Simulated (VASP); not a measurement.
# Yb (C2/m) in VASP: notebook

Runs on Yb. Level: PBE. Tasks: single point.

Everything below comes from runs of VASP 6.6.1. Logs are shortened: lines on timing, memory, paths and dates and some standing lists are left out, and cuts for length are marked.

### Step 1. The cell of the first run

Symmetry: C2/m, No. 12, monoclinic system. The conventional cell has a = 4.970 Å, b = 5.224 Å, c = 3.187 Å, α = 90.00°, β = 126.53°, γ = 90.00°. Yb (site symmetry 2/m) has 12 Yb at 3.19 to 4.00 Å within 4.2 Å.

### Step 2. Single point, PBE (engineering shear strain xz -0.2200, normal strain along z -0.0550)

INCAR reads:

```
SYSTEM = Yb
  PREC = Accurate
  ENCUT = 520
  EDIFF = 1E-6
  ISMEAR = 0
  SIGMA = 0.15
  LREAL = .False.
  LASPH = .True.
  NELM = 60
  ALGO = Fast
  ISIF = 2
  LWAVE = .False.
  LCHARG = .False.
  GGA = PE
  NBANDS = 18
```

KPOINTS reads:

```
regular mesh
0
Gamma
  14 14 14
  0 0 0
```

POSCAR reads:

```
Yb
1.0
   -0.2872968390      2.6117894455      2.4681410260
    2.3244926065      0.0000000000      2.1808441870
    2.6117894455      2.6117894455     -0.2872968390
Yb
1
Direct
    0.0000000000      0.0000000000      0.0000000000
```

Potentials or basis: VASP PAW PBE potentials, release 64 (Yb).

Command:

```console
> cat potpaw_PBE.64/Yb/POTCAR > POTCAR
> mpirun -np 1 vasp_std > vasp.out
```

OUTCAR:

```text
SYSTEM = Yb
   PREC = Accurate
   ENCUT = 520
   EDIFF = 1E-6
   ISMEAR = 0
   LREAL = .False.
   LASPH = .True.
   NELM = 60
   ISIF = 2
   GGA = PE

 ion  position               nearest neighbor table
   1  0.000  0.000  0.000-

  LATTYP: Found a base centered monoclinic cell.
 ALAT       =     4.9696114930
 B/A-ratio  =     1.0511040749
 C/A-ratio  =     0.6413726907
 COS(beta)  =    -0.5953042747

  Lattice vectors:

 A1 = (   0.2872968390,  -2.6117894455,  -2.4681410260)
 A2 = (   0.2872968390,   2.6117894455,  -2.4681410260)
 A3 = (   2.3244926065,   0.0000000000,   2.1808441870)

Analysis of symmetry for initial positions (statically):
=====================================================================
 Subroutine PRICEL returns:
 Original cell was already a primitive cell.

 Routine SETGRP: Setting up the symmetry group for a
 base centered monoclinic supercell.

 Subroutine GETGRP returns: Found  4 space group operations
 (whereof  4 operations were pure point group operations)
 out of a pool of  4 trial point group operations.

The static configuration has the point symmetry C_2h.

Analysis of symmetry for dynamics (positions and initial velocities):
=====================================================================
 Subroutine PRICEL returns:
 Original cell was already a primitive cell.

 Routine SETGRP: Setting up the symmetry group for a
 base centered monoclinic supercell.

 Subroutine GETGRP returns: Found  4 space group operations
 (whereof  4 operations were pure point group operations)
 out of a pool of  4 trial point group operations.

The dynamic configuration has the point symmetry C_2h.

 Subroutine INISYM returns: Found  4 space group operations
 (whereof  4 operations are pure point group operations),
 and found     1 'primitive' translations

----------------------------------------------------------------------------------------

                                     Primitive cell

  volume of cell :      33.2414

  direct lattice vectors                    reciprocal lattice vectors
    -0.287296839  2.611789445  2.468141026    -0.171349651  0.191439628  0.182636155
     2.324492606  0.000000000  2.180844187     0.216495667 -0.191439628  0.227782171
     2.611789445  2.611789445 -0.287296839     0.171349651  0.191439628 -0.182636155

  length of vectors
     3.604955437  3.187373095  3.704784432     0.315223412  0.367973127  0.315223412

  position of ions in fractional coordinates (direct lattice)
     0.000000000  0.000000000  0.000000000

  ion indices of the primitive-cell ions
   primitive index   ion index
                 1           1

----------------------------------------------------------------------------------------

 KPOINTS: regular mesh

Automatic generation of k-mesh.
 Grid dimensions read from file:
 generate k-points for:   14   14   14

 Generating k-lattice:

  Cartesian coordinates                     Fractional coordinates (reciprocal lattice)
    -0.012239261  0.013674259  0.013045440     0.071428571  0.000000000 -0.000000000
     0.015463976 -0.013674259  0.016270155     0.000000000  0.071428571  0.000000000
     0.012239261  0.013674259 -0.013045440     0.000000000  0.000000000  0.071428571

  Length of vectors
     0.022515958  0.026283795  0.022515958

  Shift w.r.t. Gamma in fractional coordinates (k-lattice)
     0.000000000  0.000000000  0.000000000

 Subroutine IBZKPT returns following result:
 ===========================================

 Found    744 irreducible k-points:

 Following reciprocal coordinates:
            Coordinates               Weight
  0.000000  0.000000  0.000000      1.000000
  0.071429 -0.000000  0.000000      4.000000
  0.142857 -0.000000  0.000000      4.000000
  0.214286 -0.000000  0.000000      4.000000
  0.285714 -0.000000  0.000000      4.000000
  0.357143 -0.000000  0.000000      4.000000
[... 16 lines left out ...]
 -0.000000  0.142857 -0.000000      4.000000
  0.071429  0.142857 -0.000000      4.000000
 [... further k-points ...]
   k-points           NKPTS =    744   k-points in BZ     NKDIM =    744   number of bands    NBANDS=     18
   number of dos      NEDOS =    301   number of ions     NIONS =      1
   total plane-waves  NPLWV =  18816
   dimension x,y,z NGX =    28 NGY =   24 NGZ =   28
   dimension x,y,z NGXF=    56 NGYF=   48 NGZF=   56
   ions per type =               1
   NGX,Y,Z   is equivalent  to a cutoff of  12.91, 12.52, 12.56 a.u.
   NGXF,Y,Z  is equivalent  to a cutoff of  25.82, 25.04, 25.13 a.u.
 SYSTEM =  Yb
   PREC   = accura    normal or accurate (medium, high low for compatibility)
   ISTART =      0    job   : 0-new  1-cont  2-samecut
   ICHARG =      2    charge: 1-file 2-atom 10-const
   ISPIN  =      1    spin polarized calculation?
   LNONCOLLINEAR =      F non collinear calculations
   LSORBIT =      F    spin-orbit coupling
   LASPH  =      T    aspherical Exc in radial PAW
   ENCUT  =  520.0 eV  38.22 Ry    6.18 a.u.   6.70  5.93  6.89*2*pi/ulx,y,z
   NELM   =     60;   NELMIN=  2; NELMDL= -5     # of ELM steps
   EDIFF  = 0.1E-05   stopping-criterion for ELM
   LREAL  =      F    real-space projection
   EDIFFG = 0.1E-04   stopping-criterion for IOM
   NSW    =      0    number of steps for IOM
   IBRION =     -1    ionic relax: 0-MD 1-quasi-New 2-CG
   NFREE  =      0    steps in history (QN), initial steepest desc. (CG)
   ISIF   =      2    stress and relaxation
   ISYM   =      2    0-nonsym 1-usesym 2-fastsym
   POTIM  = 0.5000    time-step for ionic-motion
   TEBEG  =    0.0;   TEEND  =   0.0 temperature during run
   PSTRESS=    0.0 pullay stress
   NELECT =      24.0000    total number of electrons
   NUPDOWN=      -1.0000    fix difference up-down
   EMIN   =  10.00;   EMAX   =-10.00  energy-range for DOS
   EFERMI =   0.00;   METHOD = LEGACY
   ISMEAR =     0;   SIGMA  =   0.15  broadening in eV -4-tet -1-fermi 0-gaus
   EFERMI_NEDOS =   21; number of points for ismear=-14 and -15
   IALGO  =     68    algorithm
   IMIX   =      4    mixing-type and parameters
     AMIX     =   0.40;   BMIX     =  1.00
     AMIX_MAG =   1.60;   BMIX_MAG =  1.00
  volume/ion in A,a.u.               =      33.24       224.32
  Fermi-wavevector in a.u.,A,eV,Ry     =   1.468651  2.775349 29.346908  2.156937
  Thomas-Fermi vector in A             =   2.584123
   LORBIT       =      0    0 simple, 1 ext, 2 COOP (PROOUT), +10 PAW based schemes
   GGA     = PE    functional components
   LHFCALC =     F    Hartree Fock is set to
   AEXX    =    0.0000 exact exchange contribution
   IVDW    =     0    specifies the selected vdW correction
   LEPSILON=     F    determine dielectric tensor
   LRPA    =     F    only Hartree local field effects (RPA)
 non-spin polarized calculation
 RMM-DIIS sequential band-by-band and
 Gauss-broadening in eV      SIGMA  =   0.15
  energy-cutoff  :      520.00
  volume of cell :       33.24
 maximum number of plane-waves:       908
   NGX = 13   NGY = 11   NGZ = 13

 number of electron      24.0000012 magnetization

 Free energy of the ion-electron system (eV)
  ---------------------------------------------------
  ext. energy  EPLUGINS =         0.00000000
  ---------------------------------------------------
  free energy    TOTEN  =        -3.40754860 eV

  energy without entropy =       -3.38944095  energy(sigma->0) =       -3.39849478

 E-fermi :   1.7188     XC(G=0):  -9.7790

 val. band max:        1.7177946806   @ k =  -0.2143   0.5000   0.1429
 cond. band min:       1.7206717028   @ k =   0.5000  -0.4286   0.0714
 fundamental gap:      0.0028770222
 Fermi energy:         1.7187777967

 k-point     1 :       0.0000    0.0000    0.0000
  band No.  band energies     occupation
      1     -49.9500      2.00000
      2     -22.0912      2.00000
      3     -22.0840      2.00000
      4     -21.9635      2.00000
      5      -3.4822      2.00000
      6       1.1767      2.00000
[... 10 lines left out ...]
     17       7.6917      0.00000
     18      11.2626      0.00000

 k-point     2 :       0.0714   -0.0000    0.0000
  band No.  band energies     occupation
      1     -49.9492      2.00000
      2     -22.1067      2.00000
      3     -22.0872      2.00000
      4     -21.9654      2.00000
      5      -3.3737      2.00000
      6       1.1776      2.00000
[... 10 lines left out ...]
     17       7.6626      0.00000
     18      11.5877      0.00000

 k-point     3 :       0.1429   -0.0000    0.0000
  band No.  band energies     occupation
      1     -49.9471      2.00000
      2     -22.1575      2.00000
      3     -22.0882      2.00000
      4     -21.9709      2.00000
      5      -3.0581      2.00000
      6       1.1803      2.00000
[... 10 lines left out ...]
     17       7.6521      0.00000
     18      12.1113      0.00000

 k-point     4 :       0.2143   -0.0000    0.0000
  band No.  band energies     occupation
      1     -49.9440      2.00000
      2     -22.2307      2.00000
      3     -22.0892      2.00000
      4     -21.9787      2.00000
      5      -2.5659      2.00000
      6       1.1840      2.00000
[... 375 lines left out ...]
      4     -22.0058      2.00000
      5      -3.1485      2.00000
      6       1.1812      2.00000
[... 10 lines left out ...]
     17       7.4647      0.00000
     18      12.2356      0.00000

 k-point    23 :      -0.0000    0.1429   -0.0000
  band No.  band energies     occupation
      1     -49.9399      2.00000
      2     -22.1385      2.00000
      3     -22.0939      2.00000
      4     -22.0807      2.00000
      5      -2.8734      2.00000
      6       1.1859      2.00000
[... 10 lines left out ...]
     17       6.9071      0.00000
     18      12.2521      0.00000

 k-point    24 :       0.0714    0.1429   -0.0000
  band No.  band energies     occupation
      1     -49.9402      2.00000
      2     -22.1297      2.00000
      3     -22.0900      2.00000
      4     -22.0862      2.00000
      5      -2.9053      2.00000
      6       1.1835      2.00000
[... 10 lines left out ...]
     17       6.9564      0.00000
     18      12.3080      0.00000

 [... further k-points ...]

------------------------ aborting loop because EDIFF is reached ----------------------------------------

  FORCE on cell =-STRESS in cart. coord.  units (eV):
  Direction    XX          YY          ZZ          XY          YZ          ZX
  --------------------------------------------------------------------------------------
  -------------------------------------------------------------------------------------
  Total        0.4144833     -0.2778673      0.3520863      0.0000000      0.0000000      1.4065987
  in kB       19.9773554    -13.3927089     16.9699312      0.0000000      0.0000000     67.7955533
  external PRESSURE =       7.8515259 kB  Pullay stress =       0.0000000 kB

 VOLUME and BASIS-vectors are now :
 -----------------------------------------------------------------------------
  energy-cutoff  :      520.00
  volume of cell :       33.24
      direct lattice vectors                 reciprocal lattice vectors
    -0.287296839  2.611789445  2.468141026    -0.171349651  0.191439628  0.182636155
     2.324492606  0.000000000  2.180844187     0.216495667 -0.191439628  0.227782171
     2.611789445  2.611789445 -0.287296839     0.171349651  0.191439628 -0.182636155

 POSITION                                       TOTAL-FORCE (eV/Angst)
 -----------------------------------------------------------------------------------
      0.00000      0.00000      0.00000         0.000000      0.000000     -0.000000
 -----------------------------------------------------------------------------------
    total drift:                                0.000000     -0.000000     -0.000000

  FREE ENERGIE OF THE ION-ELECTRON SYSTEM (eV)
  ---------------------------------------------------
  free  energy   TOTEN  =        -3.4075486014 eV

  energy  without entropy=       -3.3894409501  energy(sigma->0) =       -3.39849478
```

Wall time 36 min (1 thread of Intel Xeon 8259CL, shared host); peak memory 0.58 GiB.

What came out:

* Free energy: -3.4075 eV
* Pressure: 0.8 GPa
* Band gap on the k mesh: zero (bands 12 and 13 overlap by 1.01 eV)

Stress tensor (GPa, compression positive):
```
 2.00  0.00  6.78
 0.00 -1.34  0.00
 6.78  0.00  1.70
```

Levels at points of the mesh, in eV from the Fermi level:
| k point | band 10 | band 11 | band 12 | band 13 | band 14 | band 15 |
| --- | --- | --- | --- | --- | --- | --- |
| (0.00, 0.00, 0.00) | -0.31 | -0.30 | -0.29 | 1.81 | 2.19 | 4.74 |
| (0.50, 0.00, 0.00) | -0.32 | -0.30 | -0.30 | 0.13 | 1.86 | 4.58 |
| (0.00, 0.50, 0.00) | -0.31 | -0.30 | -0.28 | 1.62 | 1.65 | 3.39 |
| (0.50, 0.50, 0.00) | -0.33 | -0.33 | -0.31 | -0.09 | 2.87 | 5.97 |
| (0.50, 0.00, 0.50) | -0.36 | -0.32 | -0.31 | -0.09 | 1.87 | 6.00 |
| (0.00, 0.50, 0.50) | -0.33 | -0.33 | -0.32 | 0.15 | 2.13 | 6.50 |

Caveat: the cell differs from its parent crystal (engineering shear strain xz -0.2200, normal strain along z -0.0550); spin-orbit coupling is left out, which moves the levels of the heavy elements.

### Step 3. Single point, PBE (engineering shear strain xz -0.1650, normal strain along z -0.0550)

INCAR reads:

```
SYSTEM = Yb
ALGO = Fast
EDIFF = 1E-6
ENCUT = 520
GGA = PE
ISIF = 2
ISMEAR = 0
LASPH = .True.
LCHARG = .False.
LREAL = .False.
LWAVE = .False.
NBANDS = 18
NELM = 100
PREC = Accurate
SIGMA = 0.15
```

KPOINTS reads:

```
k-points
0
Gamma
  14 14 14
  0 0 0
```

POSCAR reads:

```
Yb
1.0
   -0.2154726293      2.6117894455      2.4681410260
    2.3963168162      0.0000000000      2.2526683967
    2.6117894455      2.6117894455     -0.2154726293
Yb
1
Direct
    0.0000000000      0.0000000000      0.0000000000
```

Potentials or basis: VASP PAW PBE potentials, release 64 (Yb).

Command:

```console
> cat potpaw_PBE.64/Yb/POTCAR > POTCAR
> mpirun -np 1 vasp_std > vasp.out
```

Run time: 39 min. Hardware: 1 thread of Intel Xeon 8259CL, shared host; peak memory 0.58 GiB.

It converged, with:

```yaml
Free_energy: -3.4802 eV
Pressure: 3.0 GPa
Band_gap_on_the_k_mesh: zero (bands 12 and 13 overlap by 0.65 eV)
```

Stress tensor (GPa, compression positive):
```
3.69 0.00 4.92
0.00 1.86 0.00
4.92 0.00 3.50
```

Levels at points of the mesh, in eV from the Fermi level:
| k point | band 8 | band 9 | band 10 | band 11 | band 12 | band 13 | band 14 | band 15 | band 16 | band 17 |
| --- | --- | --- | --- | --- | --- | --- | --- | --- | --- | --- |
| (0.00, 0.00, 0.00) | -0.40 | -0.36 | -0.30 | -0.30 | -0.29 | 2.07 | 2.42 | 4.26 | 5.15 | 5.76 |
| (0.50, 0.00, 0.00) | -0.41 | -0.39 | -0.32 | -0.31 | -0.30 | 0.20 | 2.02 | 4.10 | 5.94 | 7.25 |
| (0.00, 0.50, 0.00) | -0.43 | -0.38 | -0.31 | -0.30 | -0.29 | 1.31 | 1.88 | 3.18 | 6.31 | 7.09 |
| (0.50, 0.50, 0.00) | -0.41 | -0.37 | -0.33 | -0.32 | -0.31 | -0.10 | 2.70 | 6.21 | 7.38 | 7.60 |
| (0.50, 0.00, 0.50) | -0.39 | -0.39 | -0.35 | -0.33 | -0.31 | -0.02 | 1.82 | 6.44 | 7.05 | 7.33 |
| (0.00, 0.50, 0.50) | -0.40 | -0.35 | -0.33 | -0.33 | -0.32 | 0.12 | 1.97 | 6.67 | 6.82 | 6.96 |

Caveat: the cell differs from its parent crystal (engineering shear strain xz -0.1650, normal strain along z -0.0550); the cell stands under pressure; spin-orbit coupling is left out, which moves the levels of the heavy elements.

### Step 4. Single point, PBE (engineering shear strain xz -0.1100, normal strain along z -0.0275)

INCAR reads:

```
SYSTEM = Yb
ALGO = Fast ; EDIFF = 1E-6
ENCUT = 520 ; GGA = PE
ISIF = 2 ; ISMEAR = 0
LASPH = .TRUE. ; LCHARG = .FALSE.
LREAL = .FALSE. ; LWAVE = .FALSE.
NBANDS = 18 ; NELM = 80
PREC = Accurate ; SIGMA = 0.15
```

KPOINTS reads:

```
k-points
0
G
  14 14 14
  0 0 0
```

POSCAR reads:

```
Yb
1.0
   -0.1436484195      2.6117894455      2.5399652357
    2.4681410260      0.0000000000      2.3963168162
    2.6117894455      2.6117894455     -0.1436484195
Yb
1
Direct
    0.0000000000      0.0000000000      0.0000000000
```

Command:

```console
> cat potpaw_PBE.64/Yb/POTCAR > POTCAR
> mpirun -np 1 vasp_std > vasp.out
```

Run time: 29 min. Hardware: 1 thread of Intel Xeon Platinum 8488C (Sapphire Rapids), shared host; peak memory 0.61 GiB.

It converged, with:

* Free energy: -3.5379 eV
* Pressure: 1.1 GPa
* Band gap on the k mesh: zero (bands 12 and 13 overlap by 0.31 eV)

Stress tensor (GPa, compression positive):
```
1.39 0.00 2.82
0.00 0.54 0.00
2.82 0.00 1.49
```

Levels at points of the mesh, in eV from the Fermi level:
```tsv
k point	band 8	band 9	band 10	band 11	band 12	band 13	band 14	band 15	band 16	band 17
(0.00, 0.00, 0.00)	-0.40	-0.37	-0.30	-0.30	-0.29	2.30	2.65	3.67	5.06	5.37
(0.50, 0.00, 0.00)	-0.40	-0.40	-0.31	-0.31	-0.29	0.21	2.25	3.48	6.11	7.02
(0.00, 0.50, 0.00)	-0.42	-0.39	-0.31	-0.31	-0.29	0.93	2.11	2.97	6.44	6.90
(0.50, 0.50, 0.00)	-0.40	-0.38	-0.33	-0.32	-0.32	-0.02	2.18	6.46	7.12	7.18
(0.50, 0.00, 0.50)	-0.39	-0.39	-0.34	-0.33	-0.31	0.02	1.79	6.63	6.85	7.25
(0.00, 0.50, 0.50)	-0.40	-0.37	-0.33	-0.33	-0.33	0.08	1.84	6.61	6.98	7.14
```

Caveat: the cell differs from its parent crystal (engineering shear strain xz -0.1100, normal strain along z -0.0275); spin-orbit coupling is left out, which moves the levels of the heavy elements. Spin polarisation is off, so any magnetic state and its effect on volume and gap are missing.

### Step 5. Single point, PBE (engineering shear strain xz -0.0550, normal strain along z -0.0275)

INCAR reads:

```
PREC = Accurate
ENCUT = 520
EDIFF = 1E-6
ISMEAR = 0
SIGMA = 0.15
LREAL = F
LASPH = T
NELM = 60
ALGO = Fast
ISIF = 2
LWAVE = F
LCHARG = F
GGA = PE
NBANDS = 18
```

KPOINTS reads:

```
Automatic mesh
0
Gamma
  14 14 14
```

POSCAR reads:

```
Yb
1.0
   -0.0718242098      2.6117894455      2.5399652357
    2.5399652357      0.0000000000      2.4681410260
    2.6117894455      2.6117894455     -0.0718242098
Yb
1
Direct
    0.0000000000      0.0000000000      0.0000000000
```

Command:

```console
> cat potpaw_PBE.64/Yb/POTCAR > POTCAR
> mpirun -np 1 vasp_std > vasp.out
```

Wall time 31 min (1 thread of Intel Xeon Platinum 8488C (Sapphire Rapids), shared host); peak memory 0.59 GiB.

It converged, with:

```
Free energy            : -3.5637 eV
Pressure               : 1.0 GPa
Band gap on the k mesh : zero (bands 12 and 13 overlap by 0.15 eV)
```

Stress tensor (GPa, compression positive):
```
1.05 0.00 1.41
0.00 0.75 0.00
1.41 0.00 1.13
```

Levels at points of the mesh, in eV from the Fermi level:
```tsv
k point	band 9	band 10	band 11	band 12	band 13	band 14	band 15	band 16
(0.00, 0.00, 0.00)	-0.39	-0.30	-0.30	-0.30	2.58	2.77	3.29	4.95
(0.50, 0.00, 0.00)	-0.40	-0.32	-0.31	-0.30	0.31	2.40	3.10	6.54
(0.00, 0.50, 0.00)	-0.40	-0.31	-0.31	-0.30	0.66	2.37	2.80	6.54
(0.50, 0.50, 0.00)	-0.39	-0.33	-0.33	-0.33	-0.03	2.10	6.63	7.22
(0.50, 0.00, 0.50)	-0.40	-0.34	-0.34	-0.32	0.05	1.74	6.79	7.15
(0.00, 0.50, 0.50)	-0.39	-0.34	-0.33	-0.33	0.06	1.76	6.68	7.16
```

Caveat: the cell differs from its parent crystal (engineering shear strain xz -0.0550, normal strain along z -0.0275); spin-orbit coupling is left out, which moves the levels of the heavy elements.

### Step 6. The runs side by side

| cell | gap on the mesh (eV) | pressure (GPa) |
| --- | --- | --- |
| a = 3.605, b = 3.187, c = 3.705 Å, angles 62.5, 66.3, 65.8°, 1 atom | none | 0.8 |
| a = 3.600, b = 3.289, c = 3.700 Å, angles 61.7, 64.5, 64.8°, 1 atom | none | 3.0 |
| a = 3.646, b = 3.440, c = 3.696 Å, angles 61.3, 63.2, 62.8°, 1 atom | none | 1.1 |
| a = 3.644, b = 3.542, c = 3.694 Å, angles 60.4, 61.4, 61.9°, 1 atom | none | 1.0 |

Alike in all rows: task single point; level PBE; potentials or basis VASP PAW PBE potentials, release 64 (Yb); no spin polarisation; k mesh 14 × 14 × 14; cutoff (eV) 520; smearing gaussian 0.15 eV.

Caveats: spin-orbit coupling is left out, which moves the levels of the heavy elements; the cell stands under pressure (at least some runs).

Absolute energies hang on the potentials; compare differences alone.
